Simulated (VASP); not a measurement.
Te: electric field gradients with PBE

The system is Te.

```
Te
1.0
     0.00000    2.43309    2.43309
     2.43309    0.00000    2.43309
     2.43309    2.43309    0.00000
Te
1
Direct
  0.00000 0.00000 0.00000
```

This isn't the form of Te at room conditions, which is trigonal, of chains.

| Quantity | Value |
| --- | --- |
| Program | VASP 6.6.1 |
| Task | electric field gradients |
| Functional | PBE |
| Potentials or basis | VASP PAW PBE potentials, release 64 (Te) |
| Cutoff | 520 eV |
| k mesh | 14 × 14 × 14 |
| Occupations | fermi-dirac, width 0.05 eV |
| Spin | no spin polarisation |
| Dipole correction | no |
| Further INCAR settings | ALGO = Normal; EDIFF = 1e-08; NBANDS = 9 |

```json
{
 "Pressure": "-1.1 GPa",
 "Band gap on the k mesh": "zero (bands 3 and 4 overlap by 4.93 eV)",
 "Largest electric field gradient by atom": "zero within the noise of the run"
}
```

Levels at points of the mesh, in eV from the Fermi level:
| k point | band 1 | band 2 | band 3 | band 4 | band 5 | band 6 | band 7 |
| --- | --- | --- | --- | --- | --- | --- | --- |
| (0.00, 0.00, 0.00) | -13.72 | 2.95 | 2.95 | 2.95 | 9.49 | 9.49 | 9.49 |
| (0.50, 0.00, 0.00) | -10.95 | -5.89 | 1.69 | 1.69 | 6.91 | 8.74 | 8.74 |
| (0.50, 0.50, 0.00) | -9.84 | -5.17 | -0.77 | -0.77 | 3.83 | 4.48 | 18.04 |

Run time: 43 s on 1 thread of Intel Xeon 8259CL, on a shared host, peak memory 0.17 GiB.

Caveat: spin-orbit coupling is left out, which moves the levels of the heavy elements.
